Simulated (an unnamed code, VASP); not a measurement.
## Si in VASP and in the unnamed code

The input INCAR:

```
ALGO = Normal
DIPOL = 0.5 0.5 0.500
EDIFF = 1E-6
ENCUT = 520
GGA = PE
IDIPOL = 3
ISIF = 2
ISMEAR = 0
LASPH = True
LCHARG = True
LDIPOL = True
LELF = True
LREAL = False
LVACPOTAV = True
LVHAR = True
LWAVE = False
NBANDS = 11
NELM = 60
PREC = Accurate
SIGMA = 0.1
```

The input KPOINTS:

```
k-points
0
Gamma
  15 15 1
```

POSCAR

```
Si
1.0
    3.8130000000      0.0000000000      0.0000000000
   -1.9065000000      3.3021548646      0.0000000000
    0.0000000000      0.0000000000     28.0000000000
Si
2
Direct
    0.3333333333      0.6666666667      0.5051071429
    0.6666666667      0.3333333333      0.4948928571
```

Input for the unnamed code:

```yaml
crystal:
  lattice:
    - [3.813, 0.0, 0.0]
    - [-1.9065, 3.3021548646, 0.0]
    - [0.0, 0.0, 28.0]
  atoms:
    - { symbol: Si, position: [0.3333333333, 0.6666666667, 0.5051071429] }
    - { symbol: Si, position: [0.6666666667, 0.3333333333, 0.4948928571] }
  periodic: [true, true, false]
basis:
  ecutwfc: 420
kpoints:
  mp_grid: { grid: [15, 15, 1] }
hamiltonian:
  xc: pbe
  pseudopotentials: { kind: paw, paw: { folder: soft_1 } }
scf:
  occupations: { method: gaussian, width: 0.1 }
output:
  forces: true
  stress: true
  eigenvalues: true
  write_density: true
  write_potential: true
  elf: true
  volumetric_format: npy
```

Alike in both runs: task single point; functional PBE; k mesh 15 × 15 × 1; occupations gaussian, width 0.1 eV; no spin polarisation.

|  | VASP | unnamed code |
| --- | --- | --- |
| version | VASP 6.6.1 | unnamed code |
| potentials or method | VASP PAW PBE potentials, release 64 (Si) | scalar-relativistic, plane waves, PAW |
| plane-wave cutoff (eV) | 520 | 420 |
| valence electrons in the cell | 8 | 8 |

|  | VASP | unnamed code | unnamed code less VASP |
| --- | --- | --- | --- |
| gap on the k mesh at the Fermi level (eV) | none | none | - |
| rms of the force components (eV/Å) | 0.139 | 0.140 | +0.0011 |
| work function, face that differs most (eV) | 4.57 | 4.56 | -0.003 |

Atom by atom the forces differ by 0.001 eV/Å (rms over components). A gap of «none» marks a metal or a gap that the smearing closes.

Cost of the runs:

|  | VASP | unnamed code |
| --- | --- | --- |
| wall time | not given | 9.4 s |
| run on | 1 core | 1 thread |
| processor | AMD EPYC 9R45 (Zen 5) | Arm Neoverse V1 |
| launch command | `mpirun -np 1 vasp_std > vasp.out` | `dft run input.yaml --threads 1 --pin off --max-ram 3072MiB --backend cpu --events-out ev --progress --plain --runs-dir out` |

Each time is that of a single run on a shared host, so it is rough. A time includes anything else that the run computed. The unnamed code was a development build.
